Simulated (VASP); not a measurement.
Write the native input for VASP 6.6.1 that does the following.

```yaml
Task: relaxation of cell and atoms
Functional: PBE
Potentials_or_basis: VASP PAW PBE potentials, release 64 (Cd, O)
Cutoff: 600 eV
k_mesh: 6 × 6 × 4
Occupations: gaussian, width 0.1 eV
Spin: no spin polarisation
Dipole_correction: no
Further_INCAR_settings: ALGO = Normal; EDIFF = 1e-07; IBRION = 2; EDIFFG = -0.04; NSW = 90; ISIF = 3
```

The structure of Cd3O4 lies in POSCAR:

```
Cd3O4
1.0
    5.9600955372     -1.5525862015      0.0000000000
    5.9600955372      1.5525862015      0.0000000000
   -2.4037080912      0.0000000000      5.0034621221
Cd O
3 4
Direct
    0.7440000000      0.7440000000      0.6970000000
    0.2560000000      0.2560000000      0.3030000000
    0.0000000000      0.0000000000      0.0000000000
    0.1130000000      0.1130000000      0.4530000000
    0.8870000000      0.8870000000      0.5470000000
    0.6400000000      0.6400000000      0.9720000000
    0.3600000000      0.3600000000      0.0280000000
```

The input as run:

INCAR

```
PREC = Accurate ; ENCUT = 600
EDIFF = 1E-7 ; ISMEAR = 0
SIGMA = 0.1 ; LREAL = F
LASPH = T ; NELM = 60
ALGO = Normal ; ISIF = 3
LWAVE = F ; LCHARG = F
GGA = PE ; IBRION = 2
NSW = 90 ; EDIFFG = -0.04
```

KPOINTS

```
Automatic mesh
0
Gamma
  6 6 4
```

Potentials or basis: VASP PAW PBE potentials, release 64 (Cd, O).

Command:

```bash
$ cat potpaw_PBE.64/Cd/POTCAR potpaw_PBE.64/O/POTCAR > POTCAR
$ mpirun -np 1 vasp_std > vasp.out
```

Results of the run:

```yaml
Relaxed_volume: 14.51 Å³/atom
Relaxed_cell: a = 6.196 Å, b = 6.196 Å, c = 5.742 Å, α = 117.09°, β = 117.09°, γ = 31.54°
Space_group_after_relaxing_to_0.1_Å: C2/m (No. 12)
Energy_gained_by_relaxing: 281.1 meV/atom
Ionic_steps: 18
Pressure_after_relaxing: 0.0 GPa
Largest_force_after_relaxing: 0.022 eV/Å
Band_gap_on_the_k_mesh: zero (bands 30 and 31 overlap by 0.27 eV)
```

Caveat: semilocal functionals underestimate gaps, and a narrow one can read as zero.

Wall time 44 min on 1 thread of Intel(R) Xeon(R) 6975P-C (Granite Rapids), on a shared host, peak memory 0.47 GiB.
